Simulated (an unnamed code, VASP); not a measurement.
## Two plane-wave programs on GaAs2

```
CELL_PARAMETERS angstrom
-3.90580 3.90580 2.40820
3.90580 -3.90580 2.40820
3.90580 3.90580 -2.40820
ATOMIC_POSITIONS crystal
Ga 0.00000 0.00000 0.00000
Ga 0.75000 0.25000 0.50000
As 0.37500 0.57307 0.69807
As 0.32307 0.12500 0.69807
As 0.87500 0.67693 0.30193
As 0.42693 0.62500 0.30193
```

Alike in both runs: functional PBE; k mesh 8 × 8 × 8; occupations gaussian, width 0.1 eV; no spin polarisation.

The unnamed code relaxed the structure, and its values are those at the end. VASP's run is a single point on that final structure, the one shown.

|  | VASP | unnamed code |
| --- | --- | --- |
| version | VASP 6.6.1 | unnamed code |
| potentials or method | VASP PAW PBE potentials, release 64 (Ga_d, As) | scalar-relativistic, plane waves, PAW |
| plane-wave cutoff (eV) | 520 | 420 |
| valence electrons in the cell | 46 | 86 |

```tsv
	VASP	unnamed code	unnamed code less VASP
gap on the k mesh at the Fermi level (eV)	none	none	-
pressure (GPa)	0.2	0.0	-0.18
rms of the force components (eV/Å)	0.016	0.002	-0.0146
```

A gap of «none» marks a metal or a gap that the smearing closes. VASP's potentials hold 46 valence electrons a cell and the unnamed code's 86, so a difference there can come from the potentials and not from the codes.

How long it took:

- unnamed code: 131 s of wall time on 1 thread of an Intel Xeon Platinum 8488C (Sapphire Rapids), started by `dft run input.yaml --threads 1 --pin off --max-ram 2560MiB --backend cpu --events-out ev --progress --plain --runs-dir out`.

Each time is that of a single run on a host shared with other jobs, which can slow it. The unnamed code's time covers its whole relaxation, of 4 steps. The unnamed code was a development build. These times show the scale of the cost.
